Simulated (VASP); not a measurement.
A run of VASP 6.6.1 is set up as follows.

The input INCAR:

```
PREC     = Accurate       # precision mode
ENCUT    = 500            # plane-wave cutoff, eV
EDIFF    = 1E-6           # SCF threshold, eV
ISMEAR   = -1             # smearing method
SIGMA    = 0.1            # smearing width, eV
LREAL    = F              # projectors in reciprocal space
LASPH    = T              # aspherical terms in the spheres
NELM     = 120            # most SCF steps
ALGO     = Normal         # electronic algorithm
ISIF     = 2              # what is computed and relaxed
LWAVE    = F              # write WAVECAR
LCHARG   = F              # write CHGCAR
GGA      = PE             # functional
NBANDS   = 35             # bands
GGA_COMPAT= F
```

KPOINTS

```
Automatic mesh
0
Gamma
  5 5 5
```

Contents of POSCAR:

```
CrRu3
1.0
    3.8111740000      0.0000000000      0.0000000000
    0.0000000000      3.8111740000      0.0000000000
    0.0000000000      0.0000000000      3.8111740000
Ru Cr
3 1
Direct
    0.0000000000      0.5000000000      0.5000000000
    0.5000000000      0.0000000000      0.5000000000
    0.5000000000      0.5000000000      0.0000000000
    0.0000000000      0.0000000000      0.0000000000
```

Potentials or basis: VASP PAW PBE potentials, release 64 (Ru_pv, Cr_pv).

The run is started by

```bash
$ cat potpaw_PBE.64/Ru_pv/POTCAR potpaw_PBE.64/Cr_pv/POTCAR > POTCAR
$ mpirun -np 1 vasp_std > vasp.out
```

Question: Estimate the band gap on the k mesh.

Answer: Zero (bands 27 and 28 overlap by 2.56 eV).

Question: Estimate the pressure.

Answer: -8.9 GPa.

Caveat: the cell stands under tension; the run has no spin polarisation. Spin polarisation is off, so any magnetic state and its effect on volume and gap are missing.

The PBE single point behind this (4 atoms in its input) took 18 s (wall time) on one MPI rank of Intel Xeon Platinum 8559C (Emerald Rapids). The host was shared with other jobs, which can slow a run.
